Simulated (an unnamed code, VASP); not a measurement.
## As: VASP beside the unnamed code

```xyz
2
Lattice="3.7502 0.0000 0.0000 -1.8751 3.0931 0.0000 0.0000 0.0000 28.5742" Properties=species:S:1:pos:R:3 pbc="T T T"
As    0.0000    2.0519   13.6004
As    1.8751    1.0412   14.9739
```

Change from the starting cell: strain along x +0.050, atoms relaxed.

Alike in both runs: functional PBE; dispersion D3(BJ); k mesh 9 × 9 × 1; occupations gaussian, width 0.02 eV; no spin polarisation.

The unnamed code relaxed the structure, and its values are those at the end. VASP's run is a single point on that final structure, the one shown.

|  | VASP | unnamed code |
| --- | --- | --- |
| version | VASP 6.6.1 | unnamed code |
| potentials or method | VASP PAW PBE potentials, release 64 (As_d) | scalar-relativistic, plane waves, PAW |
| plane-wave cutoff (eV) | 400 | 420 |
| valence electrons in the cell | 30 | 30 |

```csv
,VASP,unnamed code,unnamed code less VASP
gap on the k mesh at the Fermi level (eV),1.35,1.35,-0.002
least direct gap on the mesh (eV),1.57,1.57,+0.007
rms of the force components (eV/Å),0.014,0.001,-0.0131
```

The unnamed code's warnings: stress scf threshold loose.

How long it took:

- unnamed code: 54 s of wall time on 1 thread (processor not recorded), started by `dft run input.yaml --threads 1 --pin off --max-ram 3072MiB --backend cpu --events-out ev --progress --plain --runs-dir out`.

Each run was timed once on a host shared with other jobs, which can slow it. The unnamed code's time covers its whole relaxation, of 6 steps. The unnamed code was a development build. These times show the scale of the cost.
